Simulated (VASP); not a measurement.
The system is NaCa2H2.

```xyz
5
Lattice="4.6312 0.0000 0.0000 -2.3156 4.0107 0.0000 0.0000 0.0000 3.7055" Properties=species:S:1:pos:R:3 pbc="T T T"
Na    0.0000    0.0000    2.4023
Ca    0.0000    2.6738    0.1731
Ca    2.3156    1.3369    0.1731
H     0.0000    2.6738    2.3016
H     2.3156    1.3369    2.3016
```

The cell was generated, and may not be a known phase.

- Program: VASP 6.6.1
- Task: relaxation of cell and atoms
- Functional: PBE
- Potentials or basis: VASP PAW PBE potentials, release 64 (Na_sv, Ca_sv, H_h)
- Cutoff: 1230 eV
- k mesh: 6 × 6 × 6
- Occupations: gaussian, width 0.1 eV
- Spin: no spin polarisation

At the start: pressure 28.8 GPa; volume 13.77 Å³/atom.

Problem. How do energy, volume and symmetry change on relaxing?

Solution. Over 10 steps the energy falls by 977.2 meV/atom and the volume is 29.16 Å³/atom (+111.9 %); space group P6mm (No. 183, to 0.1 Å) before and after.

Step by step:
```csv
step,energy change (eV),largest force (eV/Å),pressure (GPa),volume (Å³)
1,0.0000,5.8995,28.77,68.83
2,-3.1600,1.7150,6.92,96.16
3,-3.2190,1.1605,8.45,88.22
4,-3.2170,1.4377,7.64,91.48
5,-3.9162,0.6339,3.39,106.34
6,-4.2449,0.1434,0.23,125.80
7,-4.2685,0.0952,-0.44,132.55
8,-4.6407,0.0690,-0.32,137.24
9,-4.8682,0.2998,0.45,142.61
10,-4.8861,0.0307,0.12,145.82
```

Final structure:
```
Na Ca H
1.0
     6.33111    0.00000    0.00000
    -3.16555    5.48290    0.00000
     0.00000    0.00000    4.20069
Na Ca H
1 2 2
Direct
  0.00000 0.00000 0.61354
  0.33333 0.66667 0.09281
  0.66667 0.33333 0.09281
  0.33333 0.66667 0.59244
  0.66667 0.33333 0.59244
```

Caveat: the volume moved by over 15 % at a fixed basis, so the end points are rough.

Timing: the PBE cell relaxation behind this (5 atoms in its input) took 9.9 min on one MPI rank of Intel Xeon 6975P-C (Granite Rapids). Launch command: `mpirun -np 1 vasp_std > vasp.out`. The host was shared, so the time is rough.
